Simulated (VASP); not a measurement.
Co:

```xyz
3
Lattice="3.9701 0.0000 0.0000 -1.9851 3.4382 0.0000 0.0000 0.0000 2.4337" Properties=species:S:1:pos:R:3 pbc="T T T"
Co    0.0000    0.0000    0.0000
Co    0.0000    2.2922    1.2168
Co    1.9851    1.1461    1.2168
```

| Quantity | Value |
| --- | --- |
| Program | VASP 6.6.1 |
| Task | relaxation of cell and atoms |
| Functional | RPBE |
| Potentials or basis | VASP PAW PBE potentials, release 64 (Co) |
| Cutoff | 600 eV |
| k mesh | 9 × 9 × 13 |
| Occupations | fermi-dirac, width 0.1 eV |
| Spin | no spin polarisation |

At the start: pressure -5.0 GPa; volume 11.07 Å³/atom.

Question: Where does the relaxation end?

Answer: Over 5 steps the energy falls by 4.4 meV/atom and the volume is 10.80 Å³/atom (-2.4 %); space group P6/mmm (No. 191, to 0.05 Å).

Step by step:
```tsv
step	energy change (eV)	largest force (eV/Å)	pressure (GPa)	volume (Å³)
1	0.0000	0.0000	-4.98	33.22
2	0.0015	0.0000	6.16	31.59
3	-0.0131	0.0000	0.10	32.40
4	-0.0131	0.0000	-0.04	32.42
5	-0.0131	0.0000	-0.01	32.41
```

Final structure:
```
Co
1.0
     3.93775    0.00000    0.00000
    -1.96887    3.41019    0.00000
     0.00000    0.00000    2.41389
Co
3
Direct
  0.00000 0.00000 0.00000
  0.33333 0.66667 0.50000
  0.66667 0.33333 0.50000
```

Caveat: the PAW data sets were made with another functional, which shifts forces and pressure a little; the run has no spin polarisation.

The RPBE cell relaxation behind this (3 atoms in its input) needed 1.7 min of wall time on one MPI rank of Intel Xeon 6975P-C (Granite Rapids). The command was `mpirun -np 1 vasp_std > vasp.out`. The host was shared with other jobs, which can slow a run.
